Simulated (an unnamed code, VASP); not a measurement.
Two plane-wave programs on SnSe

File INCAR:

```
  PREC = Accurate
  ENCUT = 500
  EDIFF = 1E-6
  ISMEAR = 0
  SIGMA = 0.01
  LREAL = False
  LASPH = True
  NELM = 120
  ALGO = Normal
  ISIF = 2
  LWAVE = False
  LCHARG = True
  GGA = PS
  IVDW = 12
  LELF = True
  LVHAR = True
  NBANDS = 17
  GGA_COMPAT = False
```

Contents of KPOINTS:

```
regular mesh
0
Gamma
  4 4 4
```

File POSCAR:

```
SnSe
1.0
   -0.0910000000      3.0366800000      2.9924400000
    2.9934100000      0.0083400000      2.8931000000
    2.9794400000      2.9233800000      0.0223000000
Sn Se
1 1
Direct
    0.9945300000      0.0021300000      0.9977100000
    0.4934397883      0.5071476802      0.4861019401
```

Input for the unnamed code:

```yaml
crystal:
  lattice:
    - [-0.091, 3.03668, 2.99244]
    - [2.99341, 0.00834, 2.8931]
    - [2.97944, 2.92338, 0.0223]
  atoms:
    - { symbol: Sn, position: [0.99453, 0.00213, 0.99771] }
    - { symbol: Se, position: [0.49343978831257074, 0.5071476802035016, 0.48610194014260394] }
basis:
  ecutwfc: 540.0
  xc_grid: 2
kpoints:
  mp_grid:
    grid: [4, 4, 4]
hamiltonian:
  xc: pbesol
  dispersion: d3bj
scf:
  convergence:
    dr2_threshold: 1.0e-09
  mixing:
    algorithm: msr1
    beta: 0.7
  occupations:
    method: fixed
output:
  forces: true
  stress: true
```

Alike in both runs: task single point; functional PBEsol; dispersion D3(BJ); k mesh 4 × 4 × 4; no spin polarisation.

|  | VASP | unnamed code |
| --- | --- | --- |
| version | VASP 6.6.1 | unnamed code |
| potentials or method | VASP PAW PBE potentials, release 64 (Sn_d, Se), cutoff 500 eV | plane waves, PAW |
| occupations | gaussian, width 0.01 eV | fixed |
| valence electrons in the cell | 20 | 30 |

```csv
,VASP,unnamed code,unnamed code less VASP
pressure (GPa),-3.8,-3.8,-0.02
"traceless stress, the component that is largest in VASP (GPa)",-2.10,-2.09,+0.009
rms of the force components (eV/Å),0.005,0.004,-0.0001
```

VASP's potentials were made for PBE, not for PBEsol. Atom by atom the forces differ by 0.001 eV/Å (rms over components). VASP's potentials hold 20 valence electrons a cell and the unnamed code's 30, so a difference there can come from the potentials and not from the codes. The unnamed code's warnings: stress scf threshold loose.

The k mesh is coarse, so the values compare programs but aren't converged.
